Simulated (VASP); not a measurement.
Runs of VASP 6.6.1 on C. The structure is that of space group Fmmm (No. 69), or close to it. The cells are those of the table. 

```csv
cell,gap on the mesh (eV),pressure (GPa),largest force (eV/Å)
"a = 2.519, b = 4.360, c = 6.614 Å, 8 atoms",none,-21.9,0.01
"a = 2.372, b = 4.106, c = 6.857 Å, 8 atoms",none,(b),-
"a = 2.421, b = 4.191, c = 6.776 Å, 8 atoms",none,9.7,0.01
"a = 2.519, b = 4.360, c = 6.740 Å, 8 atoms",none,-21.6,-
"a = 2.397, b = 4.149, c = 6.684 Å, 8 atoms",none,(a),-
```

Alike in all rows: task single point; level LDA; potentials or basis VASP PAW LDA potentials, release 64 (C); no spin polarisation; k mesh 14 × 8 × 6; cutoff (eV) 520; smearing gaussian 0.1 eV.

Problem. Fill in the values left out.

Solution. (a) 19.9; (b) 30.0.

Caveats: the stress differs along the axes, from -33 to 1 GPa (at least some runs); the stress differs along the axes, from -1 to 45 GPa (at least some runs); the stress differs along the axes, from -0 to 15 GPa (at least some runs); the stress differs along the axes, from -32 to -0 GPa (at least some runs); the stress differs along the axes, from -0 to 30 GPa (at least some runs).

A gap of «none» marks levels without a gap at the run's occupations.

Cost: 5 timed runs behind this (LDA single point; inputs of 8 atoms) took 97 s to 1.8 min of wall time each (median 99 s), on one MPI rank of Intel Xeon 6975P-C (Granite Rapids). Launch command: `mpirun -np 1 vasp_std > vasp.out`. The hosts were shared with other jobs, which can slow a run.
